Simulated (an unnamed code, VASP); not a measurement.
**Ge32H19N in VASP and in the unnamed code**

```
Ge H N
1.0
     8.00162    8.00162    0.00000
    -8.00162    8.00162    0.00000
     0.00000    0.00000   20.91290
Ge H N
32 19 1
Direct
  0.68704 0.31328 0.34260
  0.81211 0.68217 0.34283
  0.05319 0.94767 0.36154
  0.31851 0.18837 0.34271
  0.96899 0.53256 0.38273
  0.21212 0.78771 0.35834
  0.46775 0.03130 0.38258
  0.53381 0.46682 0.38299
  0.87921 0.38595 0.30390
  0.88106 0.87314 0.30107
  0.12771 0.11927 0.30076
  0.38674 0.38114 0.30331
  0.11347 0.62267 0.30285
  0.37755 0.88631 0.30294
  0.61415 0.12123 0.30374
  0.61958 0.61354 0.30315
  0.99896 0.25103 0.23502
  0.00158 0.74757 0.22849
  0.25279 0.99805 0.22841
  0.50015 0.24927 0.22891
  0.24875 0.50081 0.23574
  0.49937 0.75118 0.23574
  0.74898 0.00117 0.23503
  0.75089 0.49963 0.22894
  0.87500 0.12500 0.16446
  0.87500 0.62500 0.16446
  0.12500 0.87500 0.16446
  0.37500 0.12500 0.16446
  0.12500 0.37500 0.16446
  0.37500 0.62500 0.16446
  0.62500 0.87500 0.16446
  0.62500 0.37500 0.16446
  0.95102 0.04898 0.11954
  0.79898 0.20102 0.11954
  0.95102 0.54898 0.11954
  0.79898 0.70102 0.11954
  0.20102 0.79898 0.11954
  0.04898 0.95102 0.11954
  0.45102 0.04898 0.11954
  0.29898 0.20102 0.11954
  0.20102 0.29898 0.11954
  0.04898 0.45102 0.11954
  0.45102 0.54898 0.11954
  0.29898 0.70102 0.11954
  0.70102 0.79898 0.11954
  0.54898 0.95102 0.11954
  0.70102 0.29898 0.11954
  0.54898 0.45102 0.11954
  0.01523 0.98576 0.43004
  0.32928 0.77557 0.45753
  0.23595 0.66237 0.45381
  0.24716 0.74958 0.44323
```

Alike in both runs: task single point; functional r2SCAN; dispersion rVV10; k mesh 1 × 1 × 1; occupations gaussian, width 0.03 eV; no spin polarisation.

|  | VASP | unnamed code |
| --- | --- | --- |
| version | VASP 6.6.1 | unnamed code |
| potentials or method | VASP PAW PBE potentials, release 64 (Ge_d, H, N) | scalar-relativistic, plane waves, PAW |
| plane-wave cutoff (eV) | 520 | 500 |
| valence electrons in the cell | 472 | 472 |

VASP gave:

* rms of the force components (eV/Å): 0.169

**Question.** Which values does the unnamed code return?

**Answer.** rms of the force components (eV/Å): 0.177.

VASP's potentials were made for PBE, not for r2SCAN.

Cost of the runs:

- unnamed code: 13 s of wall time on 1 NVIDIA H100 GPU, with 4 threads of an AMD EPYC 7R13 (Zen 3).

Each run was timed once on a host shared with other jobs, which can slow it. A run may also have computed things that aren't shown. The unnamed code was a development build. These times show the scale of the cost.
